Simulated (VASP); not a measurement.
BP2, 3 atoms in the cell. Symmetry: Fm-3m, No. 225, cubic system. The conventional cell has a = 5.597 Å, b = 5.597 Å, c = 5.597 Å, α = 90.00°, β = 90.00°, γ = 90.00°. Within 3.2 Å of B (site symmetry m-3m) lie 8 P at 2.42 Å. P (site symmetry -43m) has 4 B at 2.42 Å and 6 P at 2.80 Å within 3.2 Å. The cell was generated, and may not be a known phase.

```yaml
Program: VASP 6.6.1
Task: relaxation of cell and atoms
Functional: PBE
Potentials_or_basis: VASP PAW PBE potentials, release 64 (B, P)
Cutoff: 500 eV
k_mesh: 6 × 6 × 6
Occupations: gaussian, width 0.2 eV
Spin: no spin polarisation
Dipole_correction: no
Further_INCAR_settings: ALGO = Normal; EDIFF = 1e-07; IBRION = 2; EDIFFG = -0.08; NSW = 36; ISIF = 3
```

Potentials or basis: VASP PAW PBE potentials, release 64 (B, P).

Command:

```console
$ cat potpaw_PBE.64/B/POTCAR potpaw_PBE.64/P/POTCAR > POTCAR
$ mpirun -np 1 vasp_std > vasp.out
```

Hardware: 1 thread of Intel Xeon 8481C (shared host).

Task: Estimate the wall time of this run.

Result: Run time: 14 s on 1 thread of Intel Xeon 8481C (shared host), peak memory 0.16 GiB. Counts: scf iterations 21, k points 16, ion steps 2.
